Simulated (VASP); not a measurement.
# Ru (P6_3/mmc) in VASP: further runs

Runs on Ru. Level: PBE. Tasks: vibrations by perturbation theory.

Everything below comes from runs of VASP 6.6.1. Logs are shortened: lines on timing, memory, paths and dates and some standing lists are left out, and cuts for length are marked.

### Step 1. The cell of the first run

Symmetry: P6_3/mmc, No. 194, hexagonal system. The conventional cell has a = 2.697 Å, b = 2.697 Å, c = 4.268 Å, α = 90.00°, β = 90.00°, γ = 120.00°. Within 3.5 Å of Ru (site symmetry -6m2) lie 12 Ru at 2.64 to 2.70 Å.

### Step 2. Vibrations by perturbation theory, PBE

INCAR reads:

```
PREC     = Accurate       # precision mode
ENCUT    = 520            # plane-wave cutoff, eV
EDIFF    = 1E-8           # SCF threshold, eV
ISMEAR   = 1              # smearing method
SIGMA    = 0.1            # smearing width, eV
LREAL    = False          # projectors in reciprocal space
LASPH    = True           # aspherical terms in the spheres
NELM     = 100            # most SCF steps
ALGO     = Normal         # electronic algorithm
ISIF     = 2              # what is computed and relaxed
LWAVE    = False          # write WAVECAR
LCHARG   = False          # write CHGCAR
GGA      = PE             # functional
NBANDS   = 21             # bands
IBRION   = 8              # ionic algorithm
NSW      = 1              # ionic steps
```

KPOINTS reads:

```
Automatic mesh
0
Gamma
  14 14 8
```

POSCAR reads:

```
Ru
1.0
    2.6967504341      0.0000000000      0.0000000000
   -1.3483752170      2.3354548445      0.0000000000
    0.0000000000      0.0000000000      4.2675791572
Ru
2
Direct
    0.3333333333      0.6666666667      0.2500000000
    0.6666666667      0.3333333333      0.7500000000
```

Potentials or basis: VASP PAW PBE potentials, release 64 (Ru_pv).

The run is started by

```
$ cat potpaw_PBE.64/Ru_pv/POTCAR > POTCAR
$ mpirun -np 1 vasp_std > vasp.out
```

OUTCAR:

```text
PREC = Accurate
   ENCUT = 520
   EDIFF = 1E-8
   ISMEAR = 1
   LREAL = False
   LASPH = True
   NELM = 100
   ISIF = 2
   GGA = PE
   IBRION = 8
   NSW = 1

 ion  position               nearest neighbor table
   1  0.333  0.667  0.250-   2 2.64   2 2.64   2 2.64   2 2.64   2 2.64   2 2.64
   2  0.667  0.333  0.750-   1 2.64   1 2.64   1 2.64   1 2.64   1 2.64   1 2.64

  LATTYP: Found a hexagonal cell.
 ALAT       =     2.6967504341
 C/A-ratio  =     1.5824894670

  Lattice vectors:

 A1 = (   2.6967504341,   0.0000000000,   0.0000000000)
 A2 = (  -1.3483752170,   2.3354548445,   0.0000000000)
 A3 = (   0.0000000000,   0.0000000000,   4.2675791572)

Analysis of symmetry for initial positions (statically):
=====================================================================
 Subroutine PRICEL returns:
 Original cell was already a primitive cell.

 Routine SETGRP: Setting up the symmetry group for a
 hexagonal supercell.

 Subroutine GETGRP returns: Found 24 space group operations
 (whereof 12 operations were pure point group operations)
 out of a pool of 24 trial point group operations.

The static configuration has the point symmetry D_3d.
 The point group associated with its full space group is D_6h.

Analysis of symmetry for dynamics (positions and initial velocities):
=====================================================================
 Subroutine PRICEL returns:
 Original cell was already a primitive cell.

 Routine SETGRP: Setting up the symmetry group for a
 hexagonal supercell.

 Subroutine GETGRP returns: Found 24 space group operations
 (whereof 12 operations were pure point group operations)
 out of a pool of 24 trial point group operations.

The dynamic configuration has the point symmetry D_3d.
 The point group associated with its full space group is D_6h.

 Subroutine INISYM returns: Found 24 space group operations
 (whereof 12 operations are pure point group operations),
 and found     1 'primitive' translations

----------------------------------------------------------------------------------------

                                     Primitive cell

  volume of cell :      26.8778

  direct lattice vectors                    reciprocal lattice vectors
     2.696750434  0.000000000  0.000000000     0.370816664  0.214091059  0.000000000
    -1.348375217  2.335454845  0.000000000     0.000000000  0.428182117  0.000000000
     0.000000000  0.000000000  4.267579157     0.000000000  0.000000000  0.234324886

  length of vectors
     2.696750434  2.696750833  4.267579157     0.428182181  0.428182117  0.234324886

  position of ions in fractional coordinates (direct lattice)
     0.333333333  0.666666667  0.250000000
     0.666666667  0.333333333  0.750000000

  ion indices of the primitive-cell ions
   primitive index   ion index
                 1           1
                 2           2

----------------------------------------------------------------------------------------

 KPOINTS: Automatic mesh

Automatic generation of k-mesh.
 Grid dimensions read from file:
 generate k-points for:   14   14    8

 Generating k-lattice:

  Cartesian coordinates                     Fractional coordinates (reciprocal lattice)
     0.026486905  0.015292218  0.000000000     0.071428571  0.000000000  0.000000000
     0.000000000  0.030584437  0.000000000     0.000000000  0.071428571  0.000000000
     0.000000000  0.000000000  0.029290611     0.000000000  0.000000000  0.125000000

  Length of vectors
     0.030584441  0.030584437  0.029290611

  Shift w.r.t. Gamma in fractional coordinates (k-lattice)
     0.000000000  0.000000000  0.000000000

 Subroutine IBZKPT returns following result:
 ===========================================

 Found    120 irreducible k-points:

 Following reciprocal coordinates:
            Coordinates               Weight
  0.000000  0.000000  0.000000      1.000000
  0.071429  0.000000  0.000000      6.000000
  0.142857  0.000000  0.000000      6.000000
  0.214286  0.000000  0.000000      6.000000
  0.285714  0.000000  0.000000      6.000000
[... 38 lines left out ...]
   EDIFF  = 0.1E-07   stopping-criterion for ELM
   LREAL  =      F    real-space projection
   EDIFFG = 0.1E-06   stopping-criterion for IOM
   NSW    =      1    number of steps for IOM
   IBRION =      8    ionic relax: 0-MD 1-quasi-New 2-CG
   NFREE  =      0    steps in history (QN), initial steepest desc. (CG)
   ISIF   =      2    stress and relaxation
   ISYM   =      2    0-nonsym 1-usesym 2-fastsym
   POTIM  = 0.5000    time-step for ionic-motion
   TEBEG  =    0.0;   TEEND  =   0.0 temperature during run
   PSTRESS=    0.0 pullay stress
   NELECT =      28.0000    total number of electrons
   NUPDOWN=      -1.0000    fix difference up-down
   EMIN   =  10.00;   EMAX   =-10.00  energy-range for DOS
   EFERMI =   0.00;   METHOD = LEGACY
   ISMEAR =     1;   SIGMA  =   0.10  broadening in eV -4-tet -1-fermi 0-gaus
   EFERMI_NEDOS =   21; number of points for ismear=-14 and -15
   IALGO  =     38    algorithm
   IMIX   =      4    mixing-type and parameters
     AMIX     =   0.40;   BMIX     =  1.00
     AMIX_MAG =   1.60;   BMIX_MAG =  1.00
  volume/ion in A,a.u.               =      13.44        90.69
  Fermi-wavevector in a.u.,A,eV,Ry     =   1.659573  3.136137 37.472907  2.754181
  Thomas-Fermi vector in A             =   2.746958
   LORBIT       =      0    0 simple, 1 ext, 2 COOP (PROOUT), +10 PAW based schemes
   GGA     = PE    functional components
   LHFCALC =     F    Hartree Fock is set to
   AEXX    =    0.0000 exact exchange contribution
   IVDW    =     0    specifies the selected vdW correction
   LEPSILON=     F    determine dielectric tensor
   LRPA    =     F    only Hartree local field effects (RPA)
 non-spin polarized calculation
 Methfessel and Paxton  Order N= 1 SIGMA  =   0.10
  energy-cutoff  :      520.00
  volume of cell :       26.88
 maximum number of plane-waves:       742
 NGX is ok and might be reduce to    20

--------------------------------------- Ionic step        1  -------------------------------------------

 number of electron      28.0000003 magnetization

 Free energy of the ion-electron system (eV)
  ---------------------------------------------------
  ext. energy  EPLUGINS =         0.00000000
  ---------------------------------------------------
  free energy    TOTEN  =       -18.44628161 eV

  energy without entropy =      -18.44492623  energy(sigma->0) =      -18.44582982

 E-fermi :  13.0101     XC(G=0): -14.1835

 val. band max:       12.9956692733   @ k =   0.2857   0.1429   0.1250
 cond. band min:      13.0115302728   @ k =   0.0000   0.0000   0.3750
 fundamental gap:      0.0158609994
 Fermi energy:        13.0101087988

 k-point     1 :       0.0000    0.0000    0.0000
  band No.  band energies     occupation
      1     -30.6661      2.00000
      2     -29.6943      2.00000
      3     -29.6943      2.00000
      4     -29.5187      2.00000
      5     -29.5187      2.00000
      6     -29.4839      2.00000
[... 565 lines left out ...]
     20      23.4326      0.00000
     21      23.4328      0.00000

 [... further k-points ...]

------------------------ aborting loop because EDIFF is reached ----------------------------------------

  FORCE on cell =-STRESS in cart. coord.  units (eV):
  Direction    XX          YY          ZZ          XY          YZ          ZX
  --------------------------------------------------------------------------------------
  -------------------------------------------------------------------------------------
  Total        1.4108276      1.4108282      1.1554755      0.0000000      0.0000000     -0.0000000
  in kB       84.0989792     84.0990123     68.8775201      0.0000000      0.0000000     -0.0000000
  external PRESSURE =      79.0251705 kB  Pullay stress =       0.0000000 kB

 VOLUME and BASIS-vectors are now :
 -----------------------------------------------------------------------------
  energy-cutoff  :      520.00
  volume of cell :       26.88
      direct lattice vectors                 reciprocal lattice vectors
     2.696750434  0.000000000  0.000000000     0.370816664  0.214091059  0.000000000
    -1.348375217  2.335454845  0.000000000     0.000000000  0.428182117  0.000000000
     0.000000000  0.000000000  4.267579157     0.000000000  0.000000000  0.234324886

 POSITION                                       TOTAL-FORCE (eV/Angst)
 -----------------------------------------------------------------------------------
     -0.00000      1.55697      1.06689        -0.000000      0.000000      0.000000
      1.34838      0.77848      3.20068         0.000000     -0.000000      0.000000
 -----------------------------------------------------------------------------------
    total drift:                               -0.000000      0.000000     -0.000000

  FREE ENERGIE OF THE ION-ELECTRON SYSTEM (eV)
  ---------------------------------------------------
  free  energy   TOTEN  =       -18.4462816134 eV

  energy  without entropy=      -18.4449262331  energy(sigma->0) =      -18.44582982

[... ionic steps 2 to 3 ...]

--------------------------------------- Ionic step        4  -------------------------------------------

------------------------ aborting loop because EDIFF is reached ----------------------------------------

[... ionic steps 5 to 5 ...]

--------------------------------------- Ionic step        6  -------------------------------------------

 Free energy of the ion-electron system (eV)
  ---------------------------------------------------
  ---------------------------------------------------
  free energy    TOTEN  =        -0.74178054 eV

  energy without entropy =       -0.74178054

------------------------ aborting loop because EDIFF is reached ----------------------------------------

 INTERNAL STRAIN TENSOR  FOR ION    1  DIRECTION 3   (eV/Angst):
 -----------------------------------------------------------------------------
    -0.06750 -0.00000  0.00000
    -0.00000 -0.06750  0.00000
    -0.00000 -0.00000  0.14112

 INTERNAL STRAIN TENSOR FOR ION    2 for displacements in x,y,z  (eV/Angst):
          X           Y           Z          XY          YZ          ZX
  --------------------------------------------------------------------------------
  x     0.00000    -0.00000     0.00000     5.21207     0.00000     0.00000
  y     5.21207    -5.21207     0.00000    -0.00000     0.00000     0.00000
  z     0.00000     0.00000     0.00000     0.00000    -0.00000     0.00000

 SECOND DERIVATIVES (NOT SYMMETRIZED)
 ------------------------------------
               1X          1Y          1Z          2X          2Y          2Z
  1X    -5.624520   -0.000000    0.000000    5.624520    0.000000    0.000000
  1Y    -0.000000   -5.624522    0.000000    0.000000    5.624522    0.000000
  1Z     0.000000    0.000000  -13.520501   -0.000000    0.000000   13.520501
  2X     5.624520    0.000000    0.000000   -5.624520   -0.000000    0.000000
  2Y     0.000000    5.624522    0.000000   -0.000000   -5.624522    0.000000
  2Z    -0.000000    0.000000   13.520501    0.000000    0.000000  -13.520501

 Eigenvectors and eigenvalues of the dynamical matrix
 ----------------------------------------------------

   1 f  =    8.086321 THz    50.807854 2PiTHz  269.730638 cm-1    33.442322 meV
             X         Y         Z           dx          dy          dz
     -0.000000  1.556970  1.066895     0.000000    0.000000   -0.707107
      1.348375  0.778485  3.200684    -0.000000    0.000000    0.707107
[... 16 lines left out ...]
   5 f  =    0.000000 THz     0.000000 2PiTHz    0.000000 cm-1     0.000000 meV
             X         Y         Z           dx          dy          dz
     -0.000000  1.556970  1.066895    -0.000000    0.000000    0.707107
      1.348375  0.778485  3.200684     0.000000    0.000000    0.707107

   6 f/i=    0.000000 THz     0.000000 2PiTHz    0.000002 cm-1     0.000000 meV
             X         Y         Z           dx          dy          dz
     -0.000000  1.556970  1.066895     0.056255    0.704866   -0.000000
      1.348375  0.778485  3.200684     0.056255    0.704866    0.000000

--------------------------------------------------------------------------------------------------------

 ELASTIC MODULI CONTR FROM IONIC RELAXATION (kBar)
 Direction    XX          YY          ZZ          XY          YZ          ZX
 --------------------------------------------------------------------------------
 XX        -287.9065    287.9066     -0.0000     -0.0000      0.0000     -0.0000
 YY         287.9066   -287.9067     -0.0000     -0.0000      0.0000     -0.0000
 ZZ          -0.0000     -0.0000     -0.0000     -0.0000      0.0000     -0.0000
 XY          -0.0000     -0.0000     -0.0000   -287.9066      0.0000     -0.0000
 YZ           0.0000      0.0000      0.0000      0.0000     -0.0000      0.0000
 ZX          -0.0000     -0.0000     -0.0000     -0.0000      0.0000     -0.0000
 --------------------------------------------------------------------------------
```

It took 9.1 min on 1 thread of Intel Xeon 6975P-C (Granite Rapids), shared host; peak memory 0.57 GiB.

Results:

```yaml
Highest_phonon_frequency_at_Γ: 270 cm⁻¹
```

Phonon frequencies in cm⁻¹ (negative: imaginary):
```tsv
q point	frequencies
(0.000, 0.000, 0.000)	0 0 0 174 174 270
```

Caveat: the cell stands under pressure or tension, which shifts response properties.

(Continued in part 2 of 2.)
